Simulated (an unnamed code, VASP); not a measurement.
**Two plane-wave programs on TeWSe**

The input INCAR:

```
ALGO     = Normal         # electronic algorithm
DIPOL    = 0.5 0.5 0.622
EDIFF    = 1E-6           # SCF threshold, eV
ENCUT    = 400            # plane-wave cutoff, eV
GGA      = PS             # functional
GGA_COMPAT= False        
IDIPOL   = 3            
ISIF     = 2              # what is computed and relaxed
ISMEAR   = 0              # smearing method
IVDW     = 12             # dispersion correction
LASPH    = True           # aspherical terms in the spheres
LCHARG   = False          # write CHGCAR
LDIPOL   = True         
LREAL    = False          # projectors in reciprocal space
LWAVE    = False          # write WAVECAR
NBANDS   = 20             # bands
NELM     = 120            # most SCF steps
NELMDL   = -8           
PREC     = Accurate       # precision mode
SIGMA    = 0.04           # smearing width, eV
```

Contents of KPOINTS:

```
k-points
0
Gamma
  12 12 1
```

Contents of POSCAR:

```
TeWSe
1.0
    3.2924392229      0.0000000000      0.0000000000
   -1.6462196114      2.8513360074      0.0000000000
    0.0000000000      0.0000000000     25.0400000000
Se W Te
1 1 1
Direct
    0.3333333333      0.6666666667      0.5530187658
    0.0000000000      0.0000000000      0.6186717282
    0.3333333333      0.6666666667      0.6945804460
```

Input for the unnamed code:

```yaml
crystal:
  lattice:
    - [3.2924392229, 0.0, 0.0]
    - [-1.6462196114, 2.8513360074, 0.0]
    - [0.0, 0.0, 25.04]
  atoms:
    - { symbol: Se, position: [0.3333333333, 0.6666666667, 0.5530187658] }
    - { symbol: W, position: [0.0, 0.0, 0.6186717282] }
    - { symbol: Te, position: [0.3333333333, 0.6666666667, 0.694580446] }
basis:
  ecutwfc: 420
kpoints:
  mp_grid: { grid: [12, 12, 1] }
hamiltonian:
  xc: pbesol
  dispersion: d3bj
  pseudopotentials: { kind: paw, paw: { folder: soft_1 } }
scf:
  occupations: { method: gaussian, width: 0.04 }
  n_extra_bands: 7
  max_iter: 160
output:
  forces: true
  eigenvalues: true
  write_density: true
  write_potential: true
  elf: true
  volumetric_format: npy
efield:
  axis: 3
  dipole_correction: true
```

Alike in both runs: task single point; functional PBEsol; dispersion D3(BJ); k mesh 12 × 12 × 1; occupations gaussian, width 0.04 eV; no spin polarisation.

|  | VASP | unnamed code |
| --- | --- | --- |
| version | VASP 6.6.1 | unnamed code |
| potentials or method | VASP PAW PBE potentials, release 64 (Se, W_sv, Te), cutoff 400 eV | scalar-relativistic, plane waves, PAW |
| valence electrons in the cell | 26 | 46 |

|  | VASP | unnamed code | unnamed code less VASP |
| --- | --- | --- | --- |
| gap on the k mesh at the Fermi level (eV) | 1.46 | 1.45 | -0.003 |
| least direct gap on the mesh (eV) | 1.83 | 1.82 | -0.002 |
| rms of the force components (eV/Å) | 0.058 | 0.034 | -0.0241 |

VASP's potentials were made for PBE, not for PBEsol, and the unnamed code warns of the same on its side. Atom by atom the forces differ by 0.025 eV/Å (rms over components). VASP's potentials hold 26 valence electrons a cell and the unnamed code's 46, so a difference there can come from the potentials and not from the codes. The unnamed code's warnings: vacuum below fermi, xc potential rough in thin density.

Spin-orbit coupling is off throughout.

How long it took:

- unnamed code: 11 s of wall time on 2 threads of an Arm Neoverse V1, started by `dft run input.yaml --threads 2 --pin off --max-ram 5120MiB --backend cpu --events-out ev --progress --plain --runs-dir out`.

Each time is that of a single run on a shared host, so it is rough. A time includes anything else that the run computed. The unnamed code was a development build.
